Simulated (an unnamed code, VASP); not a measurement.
# SiO2 in VASP and in the unnamed code

```
Si O
1.0
     4.98200    0.00000    0.00000
     0.00000    4.98200    0.00000
     0.00000    0.00000    6.96300
Si O
4 8
Direct
  0.79897 0.20103 0.75000
  0.70103 0.70103 0.50000
  0.20103 0.79897 0.25000
  0.29897 0.29897 0.00000
  0.10347 0.23989 0.82187
  0.26011 0.60347 0.07187
  0.89653 0.76011 0.32187
  0.73989 0.39653 0.57187
  0.60347 0.26011 0.92813
  0.76011 0.89653 0.67813
  0.39653 0.73989 0.42813
  0.23989 0.10347 0.17813
```

Alike in both runs: task relaxation of cell and atoms; functional BLYP; dispersion D4; k mesh 6 × 6 × 4; occupations fermi-dirac, width 0.05 eV; no spin polarisation.

```csv
,VASP,unnamed code
version,VASP 6.6.1,unnamed code
potentials or method,"VASP PAW PBE potentials, release 64 (Si, O)",unnamed-code PAW
plane-wave cutoff (eV),600,420
valence electrons in the cell,64,64
```

```csv
,VASP,unnamed code,unnamed code less VASP
"gap on the k mesh at the Fermi level, each at its own relaxed structure (eV)",5.76,5.76,+0.002
relaxed volume (Å³/atom),13.07,13.21,+0.142
relaxed length of the cell vector where the two differ most in proportion (Å),4.860,4.879,+0.0183
```

VASP's potentials were made for PBE, not for BLYP.

Noted on the unnamed code's run: the plane-wave basis is chosen anew once the cell has moved, so the energies of steps on either side of that aren't comparable.

Run times:

- unnamed code: 51 s of wall time on 4 threads of an Intel Xeon Platinum 8488C (Sapphire Rapids), started by `dft run input.yaml --threads 4 --pin off --max-ram 11264MiB --backend cpu --events-out ev --progress --plain --runs-dir out`.

Each run was timed once on a host shared with other jobs, which can slow it. The unnamed code's time covers its whole relaxation, of 11 steps. The unnamed code was a development build. These times show the scale of the cost.
